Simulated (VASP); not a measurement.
# Na3Cl (L12 type) (Pm-3m) in VASP: single point with PBEsol

Aim: the single point of Na3Cl (L12 type) with PBEsol.

All numbers are computed with VASP 6.6.1; they aren't measurements. Logs are shortened: lines on timing, memory, paths and dates and some standing lists are left out, and cuts for length are marked.

## 1. The cell of the first run

Symmetry: Pm-3m, No. 221, cubic system. Conventional cell: a = 4.813 Å, b = 4.813 Å, c = 4.813 Å, α = 90.00°, β = 90.00°, γ = 90.00°. Cl (site symmetry m-3m) has 12 Na at 3.40 Å within 4.5 Å. Na (site symmetry 4/mmm) has 4 Cl at 3.40 Å and 8 Na at 3.40 Å within 4.5 Å.

## 2. Single point, PBEsol

Input file POSCAR:

```
Na3Cl
1.0
    4.8125212833      0.0000000000      0.0000000000
    0.0000000000      4.8125212833      0.0000000000
    0.0000000000      0.0000000000      4.8125212833
Cl Na
1 3
Direct
    0.0000000000      0.0000000000      0.0000000000
    0.0000000000      0.5000000000      0.5000000000
    0.5000000000      0.0000000000      0.5000000000
    0.5000000000      0.5000000000      0.0000000000
```

Input file INCAR.step1:

```
SYSTEM = Na3Cl
PREC     = Accurate       ! precision mode
ENCUT    = 520            ! plane-wave cutoff, eV
EDIFF    = 1E-6           ! SCF threshold, eV
ISMEAR   = -1             ! smearing method
SIGMA    = 0.05           ! smearing width, eV
LREAL    = .False.        ! projectors in reciprocal space
LASPH    = .True.         ! aspherical terms in the spheres
NELM     = 80             ! most SCF steps
ALGO     = Normal         ! electronic algorithm
ISIF     = 2              ! what is computed and relaxed
LWAVE    = .False.        ! write WAVECAR
LCHARG   = .True.         ! write CHGCAR
GGA      = PS             ! functional
NBANDS   = 22             ! bands
```

Input file KPOINTS.step1:

```
Automatic mesh
0
Gamma
  8 8 8
  0 0 0
```

Input file INCAR.step2:

```
SYSTEM = Na3Cl
PREC     = Accurate       ! precision mode
ENCUT    = 520            ! plane-wave cutoff, eV
EDIFF    = 1E-6           ! SCF threshold, eV
ISMEAR   = -5             ! smearing method
SIGMA    = 0.05           ! smearing width, eV
LREAL    = .False.        ! projectors in reciprocal space
LASPH    = .True.         ! aspherical terms in the spheres
NELM     = 80             ! most SCF steps
ALGO     = Normal         ! electronic algorithm
ISIF     = 2              ! what is computed and relaxed
LWAVE    = .False.        ! write WAVECAR
LCHARG   = .False.        ! write CHGCAR
GGA      = PS             ! functional
LORBIT   = 11             ! projections on sites
NEDOS    = 1001           ! points of the DOS
ICHARG   = 11             ! starting density
```

Input file KPOINTS.step2:

```
Automatic mesh
0
Gamma
  12 12 12
  0 0 0
```

Potentials or basis: VASP PAW PBE potentials, release 64 (Cl, Na_pv).

Command:

```console
$ cat potpaw_PBE.64/Cl/POTCAR potpaw_PBE.64/Na_pv/POTCAR > POTCAR
$ cp INCAR.step1 INCAR
$ cp KPOINTS.step1 KPOINTS
$ mpirun -np 1 vasp_std > vasp.out
$ cp INCAR.step2 INCAR
$ cp KPOINTS.step2 KPOINTS
$ mpirun -np 1 vasp_std > vasp.out
```

OUTCAR:

```text
SYSTEM = Na3Cl
   PREC = Accurate
   ENCUT = 520
   EDIFF = 1E-6
   ISMEAR = -5
   LREAL = .False.
   LASPH = .True.
   NELM = 80
   ISIF = 2
   GGA = PS
   LORBIT = 11
   ICHARG = 11

 ion  position               nearest neighbor table
   1  0.000  0.000  0.000-
   2  0.000  0.500  0.500-
   3  0.500  0.000  0.500-
   4  0.500  0.500  0.000-

  LATTYP: Found a simple cubic cell.
 ALAT       =     4.8125212833

  Lattice vectors:

 A1 = (   4.8125212833,   0.0000000000,   0.0000000000)
 A2 = (   0.0000000000,   4.8125212833,   0.0000000000)
 A3 = (   0.0000000000,   0.0000000000,   4.8125212833)

Analysis of symmetry for initial positions (statically):
=====================================================================
 Subroutine PRICEL returns:
 Original cell was already a primitive cell.

 Routine SETGRP: Setting up the symmetry group for a
 simple cubic supercell.

 Subroutine GETGRP returns: Found 48 space group operations
 (whereof 48 operations were pure point group operations)
 out of a pool of 48 trial point group operations.

The static configuration has the point symmetry O_h .

Analysis of symmetry for dynamics (positions and initial velocities):
=====================================================================
 Subroutine PRICEL returns:
 Original cell was already a primitive cell.

 Routine SETGRP: Setting up the symmetry group for a
 simple cubic supercell.

 Subroutine GETGRP returns: Found 48 space group operations
 (whereof 48 operations were pure point group operations)
 out of a pool of 48 trial point group operations.

The dynamic configuration has the point symmetry O_h .

 Subroutine INISYM returns: Found 48 space group operations
 (whereof 48 operations are pure point group operations),
 and found     1 'primitive' translations

----------------------------------------------------------------------------------------

                                     Primitive cell

  volume of cell :     111.4597

  direct lattice vectors                    reciprocal lattice vectors
     4.812521283  0.000000000  0.000000000     0.207791289  0.000000000  0.000000000
     0.000000000  4.812521283  0.000000000     0.000000000  0.207791289  0.000000000
     0.000000000  0.000000000  4.812521283     0.000000000  0.000000000  0.207791289

  length of vectors
     4.812521283  4.812521283  4.812521283     0.207791289  0.207791289  0.207791289

  position of ions in fractional coordinates (direct lattice)
     0.000000000  0.000000000  0.000000000
     0.000000000  0.500000000  0.500000000
     0.500000000  0.000000000  0.500000000
     0.500000000  0.500000000  0.000000000

  ion indices of the primitive-cell ions
   primitive index   ion index
                 1           1
                 2           2
                 3           3
                 4           4

----------------------------------------------------------------------------------------

 KPOINTS: Automatic mesh

Automatic generation of k-mesh.
 Grid dimensions read from file:
 generate k-points for:   12   12   12

 Generating k-lattice:

  Cartesian coordinates                     Fractional coordinates (reciprocal lattice)
     0.017315941  0.000000000  0.000000000     0.083333333  0.000000000  0.000000000
     0.000000000  0.017315941  0.000000000     0.000000000  0.083333333  0.000000000
     0.000000000  0.000000000  0.017315941     0.000000000  0.000000000  0.083333333

  Length of vectors
     0.017315941  0.017315941  0.017315941

  Shift w.r.t. Gamma in fractional coordinates (k-lattice)
     0.000000000  0.000000000  0.000000000

 TETIRR: Found    854 inequivalent tetrahedra from    10368

 Subroutine IBZKPT returns following result:
 ===========================================

 Found     84 irreducible k-points:

 Following reciprocal coordinates:
            Coordinates               Weight
  0.000000  0.000000  0.000000      1.000000
  0.083333  0.000000  0.000000      6.000000
  0.166667  0.000000  0.000000      6.000000
  0.250000  0.000000  0.000000      6.000000
  0.333333  0.000000  0.000000      6.000000
  0.416667  0.000000  0.000000      6.000000
[... 16 lines left out ...]
  0.333333  0.333333  0.000000     12.000000
  0.416667  0.333333  0.000000     24.000000
 [... further k-points ...]
   k-points           NKPTS =     84   k-points in BZ     NKDIM =     84   number of bands    NBANDS=     18
   number of dos      NEDOS =   1001   number of ions     NIONS =      4
   total plane-waves  NPLWV =  46656
   dimension x,y,z NGX =    36 NGY =   36 NGZ =   36
   dimension x,y,z NGXF=    72 NGYF=   72 NGZF=   72
   ions per type =               1   3
   NGX,Y,Z   is equivalent  to a cutoff of  12.44, 12.44, 12.44 a.u.
   NGXF,Y,Z  is equivalent  to a cutoff of  24.87, 24.87, 24.87 a.u.
 SYSTEM =  Na3Cl
   PREC   = accura    normal or accurate (medium, high low for compatibility)
   ISTART =      0    job   : 0-new  1-cont  2-samecut
   ICHARG =     11    charge: 1-file 2-atom 10-const
   ISPIN  =      1    spin polarized calculation?
   LNONCOLLINEAR =      F non collinear calculations
   LSORBIT =      F    spin-orbit coupling
   LASPH  =      T    aspherical Exc in radial PAW
   ENCUT  =  520.0 eV  38.22 Ry    6.18 a.u.   8.95  8.95  8.95*2*pi/ulx,y,z
   NELM   =     80;   NELMIN=  2; NELMDL=  0     # of ELM steps
   EDIFF  = 0.1E-05   stopping-criterion for ELM
   LREAL  =      F    real-space projection
   EDIFFG = 0.1E-04   stopping-criterion for IOM
   NSW    =      0    number of steps for IOM
   IBRION =     -1    ionic relax: 0-MD 1-quasi-New 2-CG
   NFREE  =      0    steps in history (QN), initial steepest desc. (CG)
   ISIF   =      2    stress and relaxation
   ISYM   =      2    0-nonsym 1-usesym 2-fastsym
   POTIM  = 0.5000    time-step for ionic-motion
   TEBEG  =    0.0;   TEEND  =   0.0 temperature during run
   PSTRESS=    0.0 pullay stress
   NELECT =      28.0000    total number of electrons
   NUPDOWN=      -1.0000    fix difference up-down
   EMIN   =  10.00;   EMAX   =-10.00  energy-range for DOS
   EFERMI =   0.00;   METHOD = LEGACY
   ISMEAR =    -5;   SIGMA  =   0.05  broadening in eV -4-tet -1-fermi 0-gaus
   EFERMI_NEDOS =   21; number of points for ismear=-14 and -15
   IALGO  =     38    algorithm
   IMIX   =      4    mixing-type and parameters
     AMIX     =   0.40;   BMIX     =  1.00
     AMIX_MAG =   1.60;   BMIX_MAG =  1.00
  volume/ion in A,a.u.               =      27.86       188.04
  Fermi-wavevector in a.u.,A,eV,Ry     =   1.032971  1.952032 14.517815  1.067029
  Thomas-Fermi vector in A             =   2.167195
   LORBIT       =     11    0 simple, 1 ext, 2 COOP (PROOUT), +10 PAW based schemes
   GGA     = PS    functional components
   LHFCALC =     F    Hartree Fock is set to
   AEXX    =    0.0000 exact exchange contribution
   IVDW    =     0    specifies the selected vdW correction
   LEPSILON=     F    determine dielectric tensor
   LRPA    =     F    only Hartree local field effects (RPA)
 non-spin polarized calculation
 Fermi weights with tetrahedron method with Bloechl corrections
  energy-cutoff  :      520.00
  volume of cell :      111.46
 maximum number of plane-waves:      3032
 NGX is ok and might be reduce to    36

 number of electron      27.9999929 magnetization

 Free energy of the ion-electron system (eV)
  ---------------------------------------------------
  ext. energy  EPLUGINS =         0.00000000
  ---------------------------------------------------
  free energy    TOTEN  =        -8.72127569 eV

  energy without entropy =       -8.72127569  energy(sigma->0) =       -8.72127569

 E-fermi :   1.9176     XC(G=0):  -7.4333

 val. band max:        1.9038407845   @ k =   0.5000   0.5000   0.3333
 cond. band min:       1.8954346300   @ k =   0.5000   0.1667   0.0000
 fundamental gap:     -0.0084061545
 Fermi energy:         1.9176256162

 k-point     1 :       0.0000    0.0000    0.0000
  band No.  band energies     occupation
      1     -23.2374      2.00000
      2     -23.2374      2.00000
      3     -23.2374      2.00000
      4     -23.2135      2.00000
      5     -23.2135      2.00000
      6     -23.2135      2.00000
[... 10 lines left out ...]
     17       5.7844      0.00000
     18       5.7844      0.00000

 k-point     2 :       0.0833    0.0000    0.0000
  band No.  band energies     occupation
      1     -23.2368      2.00000
      2     -23.2368      2.00000
      3     -23.2367      2.00000
      4     -23.2137      2.00000
      5     -23.2137      2.00000
      6     -23.2136      2.00000
[... 10 lines left out ...]
     17       5.6371      0.00000
     18       5.7573      0.00000

 k-point     3 :       0.1667    0.0000    0.0000
  band No.  band energies     occupation
      1     -23.2353      2.00000
      2     -23.2353      2.00000
      3     -23.2349      2.00000
      4     -23.2142      2.00000
      5     -23.2142      2.00000
      6     -23.2138      2.00000
[... 10 lines left out ...]
     17       5.6810      0.00000
     18       5.6882      0.00000

 k-point     4 :       0.2500    0.0000    0.0000
  band No.  band energies     occupation
      1     -23.2330      2.00000
      2     -23.2330      2.00000
      3     -23.2322      2.00000
      4     -23.2152      2.00000
      5     -23.2152      2.00000
      6     -23.2140      2.00000
[... 375 lines left out ...]
      4     -23.2199      2.00000
      5     -23.2186      2.00000
      6     -23.2006      2.00000
[... 10 lines left out ...]
     17       5.1102      0.00000
     18       5.7019      0.00000

 k-point    23 :       0.3333    0.3333    0.0000
  band No.  band energies     occupation
      1     -23.2409      2.00000
      2     -23.2241      2.00000
      3     -23.2220      2.00000
      4     -23.2217      2.00000
      5     -23.2173      2.00000
      6     -23.1997      2.00000
[... 10 lines left out ...]
     17       5.1877      0.00000
     18       5.8407      0.00000

 k-point    24 :       0.4167    0.3333    0.0000
  band No.  band energies     occupation
      1     -23.2424      2.00000
      2     -23.2222      2.00000
      3     -23.2219      2.00000
      4     -23.2204      2.00000
      5     -23.2180      2.00000
      6     -23.1975      2.00000
[... 10 lines left out ...]
     17       4.8803      0.00000
     18       5.9421      0.00000

 [... further k-points ...]

------------------------ aborting loop because EDIFF is reached ----------------------------------------

  FORCE on cell =-STRESS in cart. coord.  units (eV):
  Direction    XX          YY          ZZ          XY          YZ          ZX
  --------------------------------------------------------------------------------------
  -------------------------------------------------------------------------------------
  Total       -0.0483599     -0.0483599     -0.0483599     -0.0000000     -0.0000000      0.0000000
  in kB       -0.6951490     -0.6951490     -0.6951490     -0.0000000     -0.0000000      0.0000000
  external PRESSURE =      -0.6951490 kB  Pullay stress =       0.0000000 kB

 VOLUME and BASIS-vectors are now :
 -----------------------------------------------------------------------------
  energy-cutoff  :      520.00
  volume of cell :      111.46
      direct lattice vectors                 reciprocal lattice vectors
     4.812521283  0.000000000  0.000000000     0.207791289  0.000000000  0.000000000
     0.000000000  4.812521283  0.000000000     0.000000000  0.207791289  0.000000000
     0.000000000  0.000000000  4.812521283     0.000000000  0.000000000  0.207791289

 POSITION                                       TOTAL-FORCE (eV/Angst)
 -----------------------------------------------------------------------------------
      0.00000      0.00000      0.00000         0.000000      0.000000      0.000000
      0.00000      2.40626      2.40626         0.000000      0.000000      0.000000
      2.40626      0.00000      2.40626         0.000000      0.000000      0.000000
      2.40626      2.40626      0.00000         0.000000      0.000000      0.000000
 -----------------------------------------------------------------------------------
    total drift:                                0.000000      0.000000      0.000000

  FREE ENERGIE OF THE ION-ELECTRON SYSTEM (eV)
  ---------------------------------------------------
  free  energy   TOTEN  =        -8.7212756852 eV

  energy  without entropy=       -8.7212756852  energy(sigma->0) =       -8.72127569

 total charge

# of ion       s       p       d       tot
------------------------------------------
    1        1.595   3.460   0.000   5.056
    2        0.093   5.969   0.000   6.062
    3        0.093   5.969   0.000   6.062
    4        0.093   5.969   0.000   6.062
--------------------------------------------------
tot          1.874  21.368   0.000  23.242
```

It took 3.1 min on 1 thread of Intel Xeon 8481C, shared host; peak memory 0.28 GiB.

Results:

```yaml
Valence_electrons_inside_the_program's_atomic_spheres: Cl 5.06; Na 6.06
```

Caveat: the PAW data sets were made with another functional, which shifts forces and pressure a little.
